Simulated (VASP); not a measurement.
Ag, 1 atom in the cell. Symmetry: Fm-3m, No. 225, cubic system. The conventional cell has a = 4.148 Å, b = 4.148 Å, c = 4.148 Å, α = 90.00°, β = 90.00°, γ = 90.00°. Ag (site symmetry m-3m) has 12 Ag at 2.93 Å within 3.9 Å. 

| Property | Result |
| --- | --- |
| Program | VASP 6.6.1 |
| Task | single point |
| Functional | PBE |
| Potentials or basis | VASP PAW PBE potentials, release 64 (Ag) |
| Cutoff | 500 eV |
| k mesh | 21 × 21 × 21 |
| Occupations | fermi-dirac, width 0.1 eV |
| Spin | no spin polarisation |
| Dipole correction | no |
| Further INCAR settings | ALGO = Normal; EDIFF = 1e-06; NBANDS = 12 |

Potentials or basis: VASP PAW PBE potentials, release 64 (Ag).

Run with:

```console
$ cat potpaw_PBE.64/Ag/POTCAR > POTCAR
$ mpirun -np 1 vasp_std > vasp.out
```

Hardware: 1 thread of Intel Xeon 8481C (shared host).

How long does it take, and how much memory?

It took 46 s on 1 thread of Intel Xeon 8481C, with other jobs on the host, peak memory 0.18 GiB. Counts: scf iterations 11, k points 286.
